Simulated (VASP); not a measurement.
Write the native input for VASP 6.6.1 that does the following.

- Task: single point
- Functional: PBE
- Potentials or basis: VASP PAW PBE potentials, release 64 (Ba_sv, Ti_sv, O)
- Cutoff: 520 eV
- k mesh: 4 × 4 × 4
- Occupations: gaussian, width 0.02 eV
- Spin: no spin polarisation
- Dipole correction: no
- Further INCAR settings: ALGO = Normal; EDIFF = 1e-06; NBANDS = 28

The structure of BaTiO3 lies in POSCAR:

```
BaTiO3
1.0
    3.9841000000      0.0000000000      0.0000000000
    0.0000000000      2.8370500000      2.8458000000
    0.0000000000     -2.8370500000      2.8458000000
Ba Ti O
1 1 3
Direct
    0.0000000000      0.0000000000      0.0000000000
    0.5000000000      0.5079000000      0.5079000000
    0.0000000000      0.4921000000      0.4921000000
    0.5000000000      0.5025100000      0.9937100000
    0.5000000000      0.9937100000      0.5025100000
```

One way to write it, as run:

INCAR

```
PREC = Accurate
ENCUT = 520
EDIFF = 1E-6
ISMEAR = 0
SIGMA = 0.02
LREAL = F
LASPH = T
NELM = 80
ALGO = Normal
ISIF = 2
LWAVE = F
LCHARG = F
GGA = PE
NBANDS = 28
```

KPOINTS

```
regular mesh
0
Gamma
  4 4 4
```

Potentials or basis: VASP PAW PBE potentials, release 64 (Ba_sv, Ti_sv, O).

Launch:

```bash
$ cat potpaw_PBE.64/Ba_sv/POTCAR potpaw_PBE.64/Ti_sv/POTCAR potpaw_PBE.64/O/POTCAR > POTCAR
$ mpirun -np 1 vasp_std > vasp.out
```

It gave:

| Quantity | Value |
| --- | --- |
| Pressure | 3.7 GPa |
| Largest force | 0.257 eV/Å |
| Band gap on the k mesh | 1.78 eV (least direct gap 1.96 eV) |

Caveat: the cell stands under pressure; spin-orbit coupling is left out, which moves the levels of the heavy elements.

It took 18 s on 1 thread of Intel(R) Xeon(R) 6975P-C (Granite Rapids) (shared host), peak memory 0.18 GiB.
